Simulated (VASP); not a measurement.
# Na in VASP: single point with PBE

Aim: the single point of Na with PBE.

Program: VASP 6.6.1. These are calculated values, not measurements. Logs are shortened: lines on timing, memory, paths and dates and some standing lists are left out, and cuts for length are marked.

## 1. The cell of the first run

The cell holds a molecule in a box, 1 atom: a = 15.000 Å, b = 15.500 Å, c = 16.000 Å, α = 90.00°, β = 90.00°, γ = 90.00°.

## 2. Single point, PBE, collinear spin

INCAR

```
SYSTEM = Na
PREC = Accurate
ENCUT = 400
EDIFF = 1E-6
ISMEAR = 0
SIGMA = 0.005
LREAL = .False.
LASPH = .True.
NELM = 200
ALGO = Normal
ISIF = 2
LWAVE = .False.
LCHARG = .False.
ISPIN = 2
MAGMOM = 1
LORBIT = 11
GGA = PE
NBANDS = 14
ISYM = 0
GGA_COMPAT = .False.
NELMDL = -8
```

KPOINTS

```
Automatic mesh
0
Gamma
  1 1 1
  0 0 0
```

POSCAR

```
Na
1.0
   15.0000000000      0.0000000000      0.0000000000
    0.0000000000     15.5000000000      0.0000000000
    0.0000000000      0.0000000000     16.0000000000
Na
1
Direct
    0.5000000000      0.5000000000      0.5000000000
```

Potentials or basis: VASP PAW PBE potentials, release 64 (Na_pv).

The run is started by

```sh
$ cat potpaw_PBE.64/Na_pv/POTCAR > POTCAR
$ mpirun -np 1 vasp_gam > vasp.out
```

OUTCAR:

```text
SYSTEM = Na
   PREC = Accurate
   ENCUT = 400
   EDIFF = 1E-6
   ISMEAR = 0
   LREAL = .False.
   LASPH = .True.
   NELM = 200
   ISIF = 2
   ISPIN = 2
   LORBIT = 11
   GGA = PE
   ISYM = 0
   NELMDL = -8

 ion  position               nearest neighbor table
   1  0.500  0.500  0.500-

IMPORTANT INFORMATION: All symmetrisations will be switched off!
NOSYMM: (Re-)initialisation of all symmetry stuff for point group C_1.

----------------------------------------------------------------------------------------

                                     Primitive cell

  volume of cell :    3720.0000

  direct lattice vectors                    reciprocal lattice vectors
    15.000000000  0.000000000  0.000000000     0.066666667  0.000000000  0.000000000
     0.000000000 15.500000000  0.000000000     0.000000000  0.064516129  0.000000000
     0.000000000  0.000000000 16.000000000     0.000000000  0.000000000  0.062500000

  length of vectors
    15.000000000 15.500000000 16.000000000     0.066666667  0.064516129  0.062500000

  position of ions in fractional coordinates (direct lattice)
     0.500000000  0.500000000  0.500000000

  ion indices of the primitive-cell ions
   primitive index   ion index
                 1           1

----------------------------------------------------------------------------------------

 KPOINTS: Automatic mesh

Automatic generation of k-mesh.
 Grid dimensions read from file:
 generate k-points for:    1    1    1

 Generating k-lattice:

  Cartesian coordinates                     Fractional coordinates (reciprocal lattice)
     0.066666667  0.000000000  0.000000000     1.000000000  0.000000000  0.000000000
     0.000000000  0.064516129  0.000000000     0.000000000  1.000000000  0.000000000
     0.000000000  0.000000000  0.062500000     0.000000000  0.000000000  1.000000000

  Length of vectors
     0.066666667  0.064516129  0.062500000

  Shift w.r.t. Gamma in fractional coordinates (k-lattice)
     0.000000000  0.000000000  0.000000000

 Subroutine IBZKPT returns following result:
 ===========================================

 Found      1 irreducible k-points:

 Following reciprocal coordinates:
            Coordinates               Weight
  0.000000  0.000000  0.000000      1.000000
   k-points           NKPTS =      1   k-points in BZ     NKDIM =      1   number of bands    NBANDS=     14
   number of dos      NEDOS =    301   number of ions     NIONS =      1
   total plane-waves  NPLWV = ******
   dimension x,y,z NGX =    98 NGY =  108 NGZ =  108
   dimension x,y,z NGXF=   196 NGYF=  216 NGZF=  216
   ions per type =               1
   NGX,Y,Z   is equivalent  to a cutoff of  10.86, 11.58, 11.22 a.u.
   NGXF,Y,Z  is equivalent  to a cutoff of  21.72, 23.17, 22.44 a.u.
 SYSTEM =  Na
   PREC   = accura    normal or accurate (medium, high low for compatibility)
   ISTART =      0    job   : 0-new  1-cont  2-samecut
   ICHARG =      2    charge: 1-file 2-atom 10-const
   ISPIN  =      2    spin polarized calculation?
   LNONCOLLINEAR =      F non collinear calculations
   LSORBIT =      F    spin-orbit coupling
   LASPH  =      T    aspherical Exc in radial PAW
   ENCUT  =  400.0 eV  29.40 Ry    5.42 a.u.  24.46 25.28 26.09*2*pi/ulx,y,z
   NELM   =    200;   NELMIN=  2; NELMDL= -8     # of ELM steps
   EDIFF  = 0.1E-05   stopping-criterion for ELM
   LREAL  =      F    real-space projection
   EDIFFG = 0.1E-04   stopping-criterion for IOM
   NSW    =      0    number of steps for IOM
   IBRION =     -1    ionic relax: 0-MD 1-quasi-New 2-CG
   NFREE  =      0    steps in history (QN), initial steepest desc. (CG)
   ISIF   =      2    stress and relaxation
   ISYM   =      0    0-nonsym 1-usesym 2-fastsym
   POTIM  = 0.5000    time-step for ionic-motion
   TEBEG  =    0.0;   TEEND  =   0.0 temperature during run
   PSTRESS=    0.0 pullay stress
   NELECT =       7.0000    total number of electrons
   NUPDOWN=      -1.0000    fix difference up-down
   EMIN   =  10.00;   EMAX   =-10.00  energy-range for DOS
   EFERMI =   0.00;   METHOD = LEGACY
   ISMEAR =     0;   SIGMA  =   0.01  broadening in eV -4-tet -1-fermi 0-gaus
   EFERMI_NEDOS =   21; number of points for ismear=-14 and -15
   IALGO  =     38    algorithm
   IMIX   =      4    mixing-type and parameters
     AMIX     =   0.40;   BMIX     =  1.00
     AMIX_MAG =   1.60;   BMIX_MAG =  1.00
  volume/ion in A,a.u.               =    3720.00     25103.80
  Fermi-wavevector in a.u.,A,eV,Ry     =   0.202113  0.381937  0.555791  0.040849
  Thomas-Fermi vector in A             =   0.958629
   LORBIT       =     11    0 simple, 1 ext, 2 COOP (PROOUT), +10 PAW based schemes
   GGA     = PE    functional components
   LHFCALC =     F    Hartree Fock is set to
   AEXX    =    0.0000 exact exchange contribution
   IVDW    =     0    specifies the selected vdW correction
   LEPSILON=     F    determine dielectric tensor
   LRPA    =     F    only Hartree local field effects (RPA)
 spin polarized calculation
 Gauss-broadening in eV      SIGMA  =   0.01
  energy-cutoff  :      400.00
  volume of cell :     3720.00
 maximum number of plane-waves:     33758
 NGX is ok and might be reduce to    98

 number of electron       6.9999999 magnetization       1.0000000

 Free energy of the ion-electron system (eV)
  ---------------------------------------------------
  ext. energy  EPLUGINS =         0.00000000
  ---------------------------------------------------
  free energy    TOTEN  =        -0.22817238 eV

  energy without entropy =       -0.22817238  energy(sigma->0) =       -0.22817238

 E-fermi :  -2.9285     XC(G=0):  -0.2670

 val. band max:       -2.9986565801   @ k =   0.0000   0.0000   0.0000
 cond. band min:      -1.3578295586   @ k =   0.0000   0.0000   0.0000
 fundamental gap:      1.6408270215
 Fermi energy:        -2.9284560708

 spin component 1

 k-point     1 :       0.0000    0.0000    0.0000
  band No.  band energies     occupation
      1     -28.5389      1.00000
      2     -28.5389      1.00000
      3     -28.5389      1.00000
      4      -2.9987      1.00000
      5      -0.8876      0.00000
      6      -0.8852      0.00000
      7      -0.8820      0.00000
      8      -0.2381      0.00000
      9       0.2439      0.00000
     10       0.2521      0.00000
     11       0.5106      0.00000
     12       0.5474      0.00000
     13       0.5548      0.00000
     14       0.5684      0.00000
 Fermi energy:        -2.9284560708

 spin component 2

 k-point     1 :       0.0000    0.0000    0.0000
  band No.  band energies     occupation
      1     -28.4535      1.00000
      2     -28.4535      1.00000
      3     -28.4535      1.00000
      4      -1.3578      0.00000
      5       0.1104      0.00000
      6       0.5796      0.00000
      7       0.6147      0.00000
      8       0.6390      0.00000
      9       0.6512      0.00000
     10       0.6915      0.00000
     11       0.9007      0.00000
     12       1.0765      0.00000
     13       1.0870      0.00000
     14       1.1057      0.00000

------------------------ aborting loop because EDIFF is reached ----------------------------------------

  FORCE on cell =-STRESS in cart. coord.  units (eV):
  Direction    XX          YY          ZZ          XY          YZ          ZX
  --------------------------------------------------------------------------------------
  -------------------------------------------------------------------------------------
  Total       -0.0439582     -0.0434008     -0.0406779      0.0000000      0.0000000     -0.0000000
  in kB       -0.0189325     -0.0186924     -0.0175197      0.0000000      0.0000000     -0.0000000
  external PRESSURE =      -0.0183815 kB  Pullay stress =       0.0000000 kB

 VOLUME and BASIS-vectors are now :
 -----------------------------------------------------------------------------
  energy-cutoff  :      400.00
  volume of cell :     3720.00
      direct lattice vectors                 reciprocal lattice vectors
    15.000000000  0.000000000  0.000000000     0.066666667  0.000000000  0.000000000
     0.000000000 15.500000000  0.000000000     0.000000000  0.064516129  0.000000000
     0.000000000  0.000000000 16.000000000     0.000000000  0.000000000  0.062500000

 POSITION                                       TOTAL-FORCE (eV/Angst)
 -----------------------------------------------------------------------------------
      7.50000      7.75000      8.00000        -0.000000     -0.000000     -0.000000
 -----------------------------------------------------------------------------------
    total drift:                               -0.000000     -0.000000     -0.000000

  FREE ENERGIE OF THE ION-ELECTRON SYSTEM (eV)
  ---------------------------------------------------
  free  energy   TOTEN  =        -0.2281723778 eV

  energy  without entropy=       -0.2281723778  energy(sigma->0) =       -0.22817238

 total charge

# of ion       s       p       d       tot
------------------------------------------
    1        0.114   5.940   0.000   6.053

 magnetization (x)

# of ion       s       p       d       tot
------------------------------------------
    1        0.114  -0.001   0.000   0.113
```

Wall time 13 min (1 thread of Intel Xeon (Emerald Rapids), shared host); peak memory 2.4 GiB.

What came out:

| Quantity | Value |
| --- | --- |
| Free energy | -0.2282 eV |
| Gap between the frontier levels | 1.64 eV |
| Net moment | 1.00 μB per cell |
| Site moments | Na +0.11 μB |
| Valence electrons inside the program's atomic spheres | Na 6.05 |

Levels at points of the mesh, in eV from the valence-band top:
Spin up:
```csv
k point,band 1,band 2,band 3,band 4,band 5,band 6,band 7,band 8,band 9
"(0.00, 0.00, 0.00)",-25.54,-25.54,-25.54,0.00,2.11,2.11,2.12,2.76,3.24
```
Spin down:
| k point | band 1 | band 2 | band 3 | band 4 | band 5 | band 6 | band 7 | band 8 |
| --- | --- | --- | --- | --- | --- | --- | --- | --- |
| (0.00, 0.00, 0.00) | -25.45 | -25.45 | -25.45 | 1.64 | 3.11 | 3.58 | 3.61 | 3.64 |
